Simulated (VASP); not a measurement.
# PtSe2: single point with PBE+D3(BJ)

PtSe2, a slab with vacuum:

```
Se Pt
1.0
     3.70719    0.00000    0.00000
    -1.85360    3.21052    0.00000
     0.00000    0.00000   22.64886
Se Pt
2 1
Direct
  0.66667 0.33333 0.44152
  0.33333 0.66667 0.55848
  0.00000 0.00000 0.50000
```

* Program: VASP 6.6.1
* Task: single point
* Functional: PBE
* Dispersion: D3(BJ)
* Potentials or basis: VASP PAW PBE potentials, release 64 (Se, Pt)
* Cutoff: 520 eV
* k mesh: 9 × 9 × 1
* Occupations: gaussian, width 0.05 eV
* Spin: no spin polarisation
* Dipole correction: yes
* Further INCAR settings: ALGO = Normal; EDIFF = 1e-07; NBANDS = 18

| Property | Result |
| --- | --- |
| Band gap on the k mesh | 1.35 eV (least direct gap 1.58 eV) |
| Dispersion energy per atom | -0.299 eV |

Levels at points of the mesh, in eV from the valence-band top:
```
           k point  band 8  band 9  band 10  band 11  band 12  band 13  band 14  band 15
(0.00, 0.00, 0.00)   -1.30   -0.68     0.00     0.00     2.96     2.96     4.51     5.22
```

It took 100 s on 1 thread of Intel Xeon 8481C (shared host), peak memory 0.39 GiB.

Caveat: spin-orbit coupling is left out, which moves the levels of the heavy elements.
